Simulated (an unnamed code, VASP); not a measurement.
Co: VASP beside the unnamed code

```
Co
1.0
     3.98931    0.00000    0.00000
    -1.99466    3.45485    0.00000
     0.00000    0.00000    2.45424
Co
3
Direct
  0.00000 0.00000 0.00000
  0.33333 0.66667 0.50000
  0.66667 0.33333 0.50000
```

Alike in both runs: functional revPBE; k mesh 9 × 9 × 13; occupations fermi-dirac, width 0.05 eV; collinear spin.

The unnamed code relaxed the structure, and its values are those at the end. VASP's run is a single point on that final structure, the one shown.

|  | VASP | unnamed code |
| --- | --- | --- |
| version | VASP 6.6.1 | unnamed code |
| potentials or method | VASP PAW PBE potentials, release 64 (Co) | plane waves (420 eV) with PAW, scalar-relativistic |
| plane-wave cutoff (eV) | 600 | 420 |
| valence electrons in the cell | 27 | 51 |

The unnamed code gave:

- pressure (GPa): 0.0
- net moment per atom (μB): 1.67
- size of the moment on the site where the two differ most (μB): 1.71

Task: Which values does VASP return?

Result: Pressure (GPa): -0.5; net moment per atom (μB): 1.67; size of the moment on the site where the two differ most (μB): 1.65.

VASP's potentials were made for PBE, not for revPBE. Site moments also hang on the region over which each program counts them. The functional is the same, so the differences come from potentials, cutoffs and numerics. VASP's potentials hold 27 valence electrons a cell and the unnamed code's 51, so a difference there can come from the potentials and not from the codes.
